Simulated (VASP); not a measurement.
Runs of VASP 6.6.1 on MgAs2C. The structure is trigonal, space group P3m1 (No. 156). Conventional cell: a = 3.076 Å, b = 3.076 Å, c = 8.729 Å, α = 90.00°, β = 90.00°, γ = 120.00°. Mg (site symmetry 3m) has 4 As at 2.88 to 3.44 Å and 6 Mg at 3.08 Å within 3.8 Å. Within 2.6 Å of C (site symmetry 3m) lie 4 As at 1.99 to 2.00 Å. As (site symmetry 3m) has 3 C at 2.00 Å within 2.6 Å. Within 2.6 Å of As (site symmetry 3m) lie 1 C at 1.99 Å. 

```csv
level,potentials or basis,spin,k mesh,gap on the mesh (eV),pressure (GPa),largest force (eV/Å)
LDA,"VASP PAW LDA potentials, release 64 (Mg, C, As)",off,6 × 6 × 2,none,(a),0.21
PBE,"VASP PAW PBE potentials, release 64 (Mg, C, As)",off,9 × 9 × 2,none,2.1,0.50
PBE,"VASP PAW PBE potentials, release 64 (Mg, C, As)","non-collinear, zero start, SOC",6 × 6 × 2,-,2.3,0.40
PBEsol,"VASP PAW PBE potentials, release 64 (Mg, C, As)",off,12 × 12 × 4,none,-0.7,0.30
```

Alike in all rows: task single point; cell as given; cutoff (eV) 600; smearing fermi-dirac 0.02 eV.

Task: Fill in the values left out.

Result: (a) -2.6.

Caveats: some runs use coarse meshes; the PAW data sets were made with another functional, which shifts forces and pressure a little (at least some runs).

A k mesh can miss the band edges, and rows without SOC leave out spin-orbit coupling on As.

A gap of «none» marks levels without a gap at the run's occupations.

Wall times with 4 atoms in the input: LDA single point, 31 s; PBE single point, 1.7 min; PBEsol single point, 2.5 min; PBE single point with spin-orbit coupling, 4.4 min. They ran on one MPI rank of Intel Xeon (Emerald Rapids) or Intel Xeon 8481C. Launch command of the longest: `mpirun -np 1 vasp_ncl > vasp.out`. This isn't a like-for-like benchmark. The hosts were shared with other jobs, which can slow a run.
